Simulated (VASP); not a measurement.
Write the native input for VASP 6.6.1 that does the following.

* Task: single point
* Functional: LDA
* Potentials or basis: VASP PAW LDA potentials, release 64 (Cr_pv)
* Cutoff: 520 eV
* k mesh: 15 × 15 × 15
* Occupations: fermi-dirac, width 0.1 eV
* Spin: no spin polarisation
* Dipole correction: no
* Further INCAR settings: ALGO = Normal; EDIFF = 1e-07; NBANDS = 12

The structure of Cr lies in POSCAR:

```
Cr
1.0
    2.3700810438      0.0000000000      0.0000000000
    0.0000000000      2.3700810438      0.0000000000
    0.0000000000      0.0000000000      2.3700810438
Cr
1
Direct
    0.0000000000      0.0000000000      0.0000000000
```

This cell differs from its parent crystal: volume scaled by 1.12.

One way to write it, as run:

INCAR

```
SYSTEM = Cr
PREC = Accurate ; ENCUT = 520
EDIFF = 1E-7 ; ISMEAR = -1
SIGMA = 0.1 ; LREAL = .False.
LASPH = .True. ; NELM = 60
ALGO = Normal ; ISIF = 2
LWAVE = .False. ; LCHARG = .False.
GGA = CA ; NBANDS = 12
```

KPOINTS

```
Automatic mesh
0
Gamma
  15 15 15
  0 0 0
```

Potentials or basis: VASP PAW LDA potentials, release 64 (Cr_pv).

The run is started by

```sh
$ cat potpaw_LDA.64/Cr_pv/POTCAR > POTCAR
$ mpirun -np 1 vasp_std > vasp.out
```

It gave:

```yaml
Pressure: -19.6 GPa
Band_gap_on_the_k_mesh: zero (band 6 reaches 9.86 eV, above the bottom of band 7 at 8.26 eV)
```

Caveat: the run has no spin polarisation.

Run time: 18 s on 1 thread of Intel Xeon 8259CL, on a shared host, peak memory 0.12 GiB.
